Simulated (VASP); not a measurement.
# AlN (P6_3mc) in VASP: a series of runs

Runs on AlN. Level: LDA. Tasks: relaxation of cell and atoms, single point.

All numbers are computed with VASP 6.6.1; they aren't measurements. Logs are shortened: lines on timing, memory, paths and dates and some standing lists are left out, and cuts for length are marked.

**What was measured.**

“Self-assembly of well-separated AlN nanowires directly on sputtered metallic TiN films”, 2019, arxiv:1910.07391 quotes, for a bulk crystal of AlN at 10 K: band gap 6.034 eV (an exciton energy, a little under the gap).

The runs below are set against these values where they give the same quantity.

**1. The cell of the first run**

Symmetry: P6_3mc, No. 186, hexagonal system. Conventional cell: a = 3.111 Å, b = 3.111 Å, c = 4.978 Å, α = 90.00°, β = 90.00°, γ = 120.00°. Al (site symmetry 3m) has 4 N at 1.89 to 1.92 Å within 2.5 Å. N (site symmetry 3m) has 4 Al at 1.89 to 1.92 Å within 2.5 Å.

**2. Relaxation of cell and atoms, LDA**

INCAR

```
SYSTEM = AlN
  ALGO = Normal
  EDIFF = 1E-7
  EDIFFG = -0.005
  ENCUT = 600
  GGA = CA
  GGA_COMPAT = .FALSE.
  IBRION = 2
  ISIF = 3
  ISMEAR = -1
  LASPH = .TRUE.
  LCHARG = .FALSE.
  LREAL = .FALSE.
  LWAVE = .FALSE.
  NELM = 120
  NELMIN = 4
  NSW = 100
  PREC = Accurate
  SIGMA = 0.02
```

KPOINTS

```
k-points
0
G
  9 9 6
  0 0 0
```

POSCAR

```
AlN
1.0
    3.1110021516      0.0000000000      0.0000000000
   -1.5555010758      2.6942068945      0.0000000000
    0.0000000000      0.0000000000      4.9780000000
Al N
2 2
Direct
    0.3333333333      0.6666666667      0.0000000000
    0.6666666667      0.3333333333      0.5000000000
    0.3333333333      0.6666666667      0.3850000000
    0.6666666667      0.3333333333      0.8850000000
```

Potentials or basis: VASP PAW LDA potentials, release 64 (Al, N).

Launch:

```
$ cat potpaw_LDA.64/Al/POTCAR potpaw_LDA.64/N/POTCAR > POTCAR
$ mpirun -np 1 vasp_std > vasp.out
```

OUTCAR:

```text
SYSTEM = AlN
   EDIFF = 1E-7
   EDIFFG = -0.005
   ENCUT = 600
   GGA = CA
   IBRION = 2
   ISIF = 3
   ISMEAR = -1
   LASPH = .TRUE.
   LREAL = .FALSE.
   NELM = 120
   NELMIN = 4
   NSW = 100
   PREC = Accurate

 ion  position               nearest neighbor table
   1  0.333  0.667  0.000-   4 1.89   4 1.89   4 1.89   3 1.92   2 3.07   2 3.07   2 3.07   2 3.07
                             2 3.07   2 3.07
   2  0.667  0.333  0.500-   3 1.89   3 1.89   3 1.89   4 1.92   1 3.07   1 3.07   1 3.07   1 3.07
                             1 3.07   1 3.07
   3  0.333  0.667  0.385-   2 1.89   2 1.89   2 1.89   1 1.92
   4  0.667  0.333  0.885-   1 1.89   1 1.89   1 1.89   2 1.92

  LATTYP: Found a hexagonal cell.
 ALAT       =     3.1110021516
 C/A-ratio  =     1.6001274694

  Lattice vectors:

 A1 = (   3.1110021516,   0.0000000000,   0.0000000000)
 A2 = (  -1.5555010758,   2.6942068945,   0.0000000000)
 A3 = (   0.0000000000,   0.0000000000,   4.9780000000)

Analysis of symmetry for initial positions (statically):
=====================================================================
 Subroutine PRICEL returns:
 Original cell was already a primitive cell.

 Routine SETGRP: Setting up the symmetry group for a
 hexagonal supercell.

 Subroutine GETGRP returns: Found 12 space group operations
 (whereof  6 operations were pure point group operations)
 out of a pool of 24 trial point group operations.

The static configuration has the point symmetry C_3v.
 The point group associated with its full space group is C_6v.

Analysis of symmetry for dynamics (positions and initial velocities):
=====================================================================
 Subroutine PRICEL returns:
 Original cell was already a primitive cell.

 Routine SETGRP: Setting up the symmetry group for a
 hexagonal supercell.

 Subroutine GETGRP returns: Found 12 space group operations
 (whereof  6 operations were pure point group operations)
 out of a pool of 24 trial point group operations.

The dynamic configuration has the point symmetry C_3v.
 The point group associated with its full space group is C_6v.

 Subroutine INISYM returns: Found 12 space group operations
 (whereof  6 operations are pure point group operations),
 and found     1 'primitive' translations

----------------------------------------------------------------------------------------

                                     Primitive cell

  volume of cell :      41.7240

  direct lattice vectors                    reciprocal lattice vectors
     3.111002152  0.000000000  0.000000000     0.321439829  0.185583372  0.000000000
    -1.555501076  2.694206895  0.000000000     0.000000000  0.371166744  0.000000000
     0.000000000  0.000000000  4.978000000     0.000000000  0.000000000  0.200883889

  length of vectors
     3.111002152  3.111002152  4.978000000     0.371166744  0.371166744  0.200883889

  position of ions in fractional coordinates (direct lattice)
     0.333333333  0.666666667  0.000000000
     0.666666667  0.333333333  0.500000000
     0.333333333  0.666666667  0.385000000
     0.666666667  0.333333333  0.885000000

  ion indices of the primitive-cell ions
   primitive index   ion index
                 1           1
                 2           2
                 3           3
                 4           4

----------------------------------------------------------------------------------------

 KPOINTS: k-points

Automatic generation of k-mesh.
 Grid dimensions read from file:
 generate k-points for:    9    9    6

 Generating k-lattice:

  Cartesian coordinates                     Fractional coordinates (reciprocal lattice)
     0.035715537  0.020620375  0.000000000     0.111111111  0.000000000  0.000000000
     0.000000000  0.041240749  0.000000000     0.000000000  0.111111111  0.000000000
     0.000000000  0.000000000  0.033480648     0.000000000  0.000000000  0.166666667

  Length of vectors
     0.041240749  0.041240749  0.033480648

  Shift w.r.t. Gamma in fractional coordinates (k-lattice)
     0.000000000  0.000000000  0.000000000

 Subroutine IBZKPT returns following result:
 ===========================================

 Found     48 irreducible k-points:

 Following reciprocal coordinates:
            Coordinates               Weight
  0.000000  0.000000  0.000000      1.000000
  0.111111 -0.000000  0.000000      6.000000
  0.222222 -0.000000  0.000000      6.000000
  0.333333  0.000000  0.000000      6.000000
  0.444444 -0.000000  0.000000      6.000000
  0.111111  0.111111  0.000000      6.000000
[... 16 lines left out ...]
  0.333333  0.222222  0.166667     24.000000
  0.333333  0.333333  0.166667      4.000000
 [... further k-points ...]
   k-points           NKPTS =     48   k-points in BZ     NKDIM =     48   number of bands    NBANDS=     12
   number of dos      NEDOS =    301   number of ions     NIONS =      4
   total plane-waves  NPLWV =  31360
   dimension x,y,z NGX =    28 NGY =   28 NGZ =   40
   dimension x,y,z NGXF=    56 NGYF=   56 NGZF=   80
   ions per type =               2   2
   NGX,Y,Z   is equivalent  to a cutoff of  14.96, 14.96, 13.36 a.u.
   NGXF,Y,Z  is equivalent  to a cutoff of  29.93, 29.93, 26.72 a.u.
 SYSTEM =  AlN
   PREC   = accura    normal or accurate (medium, high low for compatibility)
   ISTART =      0    job   : 0-new  1-cont  2-samecut
   ICHARG =      2    charge: 1-file 2-atom 10-const
   ISPIN  =      1    spin polarized calculation?
   LNONCOLLINEAR =      F non collinear calculations
   LSORBIT =      F    spin-orbit coupling
   LASPH  =      T    aspherical Exc in radial PAW
   ENCUT  =  600.0 eV  44.10 Ry    6.64 a.u.   6.21  6.21  9.94*2*pi/ulx,y,z
   NELM   =    120;   NELMIN=  4; NELMDL= -5     # of ELM steps
   EDIFF  = 0.1E-06   stopping-criterion for ELM
   LREAL  =      F    real-space projection
   EDIFFG = -.5E-02   stopping-criterion for IOM
   NSW    =    100    number of steps for IOM
   IBRION =      2    ionic relax: 0-MD 1-quasi-New 2-CG
   NFREE  =      1    steps in history (QN), initial steepest desc. (CG)
   ISIF   =      3    stress and relaxation
   ISYM   =      2    0-nonsym 1-usesym 2-fastsym
   POTIM  = 0.5000    time-step for ionic-motion
   TEBEG  =    0.0;   TEEND  =   0.0 temperature during run
   PSTRESS=    0.0 pullay stress
   NELECT =      16.0000    total number of electrons
   NUPDOWN=      -1.0000    fix difference up-down
   EMIN   =  10.00;   EMAX   =-10.00  energy-range for DOS
   EFERMI =   0.00;   METHOD = LEGACY
   ISMEAR =    -1;   SIGMA  =   0.02  broadening in eV -4-tet -1-fermi 0-gaus
   EFERMI_NEDOS =   21; number of points for ismear=-14 and -15
   IALGO  =     38    algorithm
   IMIX   =      4    mixing-type and parameters
     AMIX     =   0.40;   BMIX     =  1.00
     AMIX_MAG =   1.60;   BMIX_MAG =  1.00
  volume/ion in A,a.u.               =      10.43        70.39
  Fermi-wavevector in a.u.,A,eV,Ry     =   1.189377  2.247596 19.247033  1.414617
  Thomas-Fermi vector in A             =   2.325485
   LORBIT       =      0    0 simple, 1 ext, 2 COOP (PROOUT), +10 PAW based schemes
   GGA     = CA    functional components
   LHFCALC =     F    Hartree Fock is set to
   AEXX    =    0.0000 exact exchange contribution
   IVDW    =     0    specifies the selected vdW correction
   LEPSILON=     F    determine dielectric tensor
   LRPA    =     F    only Hartree local field effects (RPA)
 conjugate gradient relaxation of ions
 non-spin polarized calculation
  energy-cutoff  :      600.00
  volume of cell :       41.72
 maximum number of plane-waves:      1412
 NGX is ok and might be reduce to    28

--------------------------------------- Ionic step        1  -------------------------------------------

 number of electron      16.0000001 magnetization

 Free energy of the ion-electron system (eV)
  ---------------------------------------------------
  ext. energy  EPLUGINS =         0.00000000
  ---------------------------------------------------
  free energy    TOTEN  =       -32.83098364 eV

  energy without entropy =      -32.83098364  energy(sigma->0) =      -32.83098364

------------------------ aborting loop because EDIFF is reached ----------------------------------------

  FORCE on cell =-STRESS in cart. coord.  units (eV):
  Direction    XX          YY          ZZ          XY          YZ          ZX
  --------------------------------------------------------------------------------------
  -------------------------------------------------------------------------------------
  Total       -0.8715722     -0.8715722     -1.2801597      0.0000000      0.0000000      0.0000000
  in kB      -33.4678505    -33.4678505    -49.1573643      0.0000000      0.0000000      0.0000000
  external PRESSURE =     -38.6976884 kB  Pullay stress =       0.0000000 kB
[... 251 lines left out ...]
  energy  without entropy=      -32.8433904406  energy(sigma->0) =      -32.84339044

--------------------------------------- Ionic step        8  -------------------------------------------

 number of electron      16.0000000 magnetization

 Free energy of the ion-electron system (eV)
  ---------------------------------------------------
  ext. energy  EPLUGINS =         0.00000000
  ---------------------------------------------------
  free energy    TOTEN  =       -32.84342156 eV

  energy without entropy =      -32.84342156  energy(sigma->0) =      -32.84342156

 E-fermi :   6.4671     XC(G=0): -11.3316

 val. band max:        6.0866552302   @ k =   0.0000   0.0000   0.0000
 cond. band min:      10.4878161869   @ k =   0.0000   0.0000   0.0000
 fundamental gap:      4.4011609567
 Fermi energy:         6.4670850012

 k-point     1 :       0.0000    0.0000    0.0000
  band No.  band energies     occupation
      1      -9.0688      2.00000
      2      -6.7841      2.00000
      3      -0.0544      2.00000
      4       5.2006      2.00000
      5       5.2006      2.00000
      6       5.8611      2.00000
      7       5.8611      2.00000
      8       6.0867      2.00000
      9      10.4878      0.00000
     10      12.7962      0.00000
     11      16.7209      0.00000
     12      17.1678      0.00000
[... 331 lines left out ...]
 k-point    24 :       0.3333    0.3333    0.1667
  band No.  band energies     occupation
      1      -6.3981      2.00000
      2      -6.3981      2.00000
      3       1.2371      2.00000
      4       1.8303      2.00000
      5       1.8303      2.00000
      6       3.3077      2.00000
      7       4.1684      2.00000
      8       4.1684      2.00000
      9      11.4044      0.00000
     10      14.3350      0.00000
     11      15.1945      0.00000
     12      15.1945      0.00000

 [... further k-points ...]

------------------------ aborting loop because EDIFF is reached ----------------------------------------

  FORCE on cell =-STRESS in cart. coord.  units (eV):
  Direction    XX          YY          ZZ          XY          YZ          ZX
  --------------------------------------------------------------------------------------
  -------------------------------------------------------------------------------------
  Total       -0.0091130     -0.0091130     -0.0060715      0.0000000      0.0000000      0.0000000
  in kB       -0.3565397     -0.3565397     -0.2375454      0.0000000      0.0000000      0.0000000
  external PRESSURE =      -0.3168749 kB  Pullay stress =       0.0000000 kB
[... 19 lines left out ...]
  FREE ENERGIE OF THE ION-ELECTRON SYSTEM (eV)
  ---------------------------------------------------
  free  energy   TOTEN  =       -32.8434215648 eV

  energy  without entropy=      -32.8434215648  energy(sigma->0) =      -32.84342156

 reached required accuracy - stopping structural energy minimisation
```

It took 2.7 min on 1 thread of Intel Xeon 8481C, shared host; peak memory 0.17 GiB.

Results:

- Free energy: -32.8434 eV
- Relaxed volume: 10.24 Å³/atom
- Relaxed cell: a = 3.091 Å, b = 3.091 Å, c = 4.948 Å, α = 90.00°, β = 90.00°, γ = 120.00°
- Space group after relaxing (to 0.1 Å): P6_3mc (No. 186)
- Energy gained by relaxing: 3.1 meV/atom
- Ionic steps: 8
- Pressure after relaxing: 0.0 GPa
- Band gap on the k mesh: 4.40 eV

Forces on the atoms (eV/Å):
```
Al   0.000  0.000 -0.002
Al   0.000  0.000 -0.002
N    0.000  0.000  0.002
N    0.000  0.000  0.002
```

The path:
```tsv
step	energy change (eV)	largest force (eV/Å)	pressure (GPa)	volume (Å³)
1	0.0000	0.1863	-3.87	41.72
2	-0.0024	0.1220	3.88	40.22
3	-0.0121	0.0369	0.09	40.92
4	-0.0121	0.0335	0.17	40.90
5	-0.0123	0.0030	0.06	40.93
6	-0.0124	0.0166	-0.01	40.94
7	-0.0124	0.0078	-0.05	40.96
8	-0.0124	0.0024	-0.03	40.95
```

Final structure:
```cif
data_structure
_symmetry_space_group_name_H-M 'P 1'
_symmetry_Int_Tables_number 1
_cell_length_a 3.0913
_cell_length_b 3.0913
_cell_length_c 4.9481
_cell_angle_alpha 90.000
_cell_angle_beta 90.000
_cell_angle_gamma 120.000
_cell_volume 40.95
loop_
_atom_site_label
_atom_site_type_symbol
_atom_site_fract_x
_atom_site_fract_y
_atom_site_fract_z
_atom_site_occupancy
Al1 Al 0.33333 0.66667 0.00155 1
Al2 Al 0.66667 0.33333 0.50155 1
N1 N 0.33333 0.66667 0.38345 1
N2 N 0.66667 0.33333 0.88345 1
```

**3. Single point, LDA**

This run uses another cell than the first one, of 10.21 Å³/atom.

INCAR

```
PREC     = Accurate       # precision mode
ENCUT    = 600            # plane-wave cutoff, eV
EDIFF    = 1E-6           # SCF threshold, eV
ISMEAR   = -1             # smearing method
SIGMA    = 0.02           # smearing width, eV
LREAL    = False          # projectors in reciprocal space
LASPH    = True           # aspherical terms in the spheres
NELM     = 120            # most SCF steps
ALGO     = Normal         # electronic algorithm
ISIF     = 2              # what is computed and relaxed
LWAVE    = False          # write WAVECAR
LCHARG   = False          # write CHGCAR
GGA      = CA             # functional
NBANDS   = 16             # bands
GGA_COMPAT= False
```

KPOINTS

```
regular mesh
0
Gamma
  9 9 6
```

POSCAR

```
AlN
1.0
    3.0886572980      0.0000000000      0.0000000000
   -1.5443286490      2.6748556837      0.0000000000
    0.0000000000      0.0000000000      4.9430255627
Al N
2 2
Direct
    0.3333333333      0.6666666667      0.0015060431
    0.6666666667      0.3333333333      0.5015060431
    0.3333333333      0.6666666667      0.3834939569
    0.6666666667      0.3333333333      0.8834939569
```

Potentials or basis: VASP PAW LDA potentials, release 64 (Al, N).

Launch:

```
$ cat potpaw_LDA.64/Al/POTCAR potpaw_LDA.64/N/POTCAR > POTCAR
$ mpirun -np 1 vasp_std > vasp.out
```

Wall time 30 s (1 thread of Intel Xeon 8481C, shared host); peak memory 0.16 GiB.

The run converged. Its results:

| Property | Result |
| --- | --- |
| Free energy | -32.8422 eV |
| Pressure | 0.5 GPa |
| Band gap on the k mesh | 4.42 eV |

Levels at points of the mesh, in eV from the valence-band top:
```
           k point  band 6  band 7  band 8  band 9  band 10  band 11
(0.00, 0.00, 0.00)   -0.23   -0.23    0.00    4.42     6.73    10.66
(0.00, 0.00, 0.50)   -0.57   -0.57   -0.57    6.61     6.61    10.32
```

**4. How close it comes**

Step 3. Against the measured gap of AlN, 6.034 eV (an exciton energy, a little under the gap; 10 K; quoted in “Self-assembly of well-separated AlN nanowires directly on sputtered metallic TiN films”, 2019, arxiv:1910.07391), the calculated 4.42 eV is off by -1.61 eV. 2 values of this kind are on record (6.034 to 6.0343 eV); this one was drawn at random. The value is that of LDA on a finite k mesh, which can miss the band edges, without temperature or zero-point motion. Semilocal functionals fall short of measured gaps as a rule.
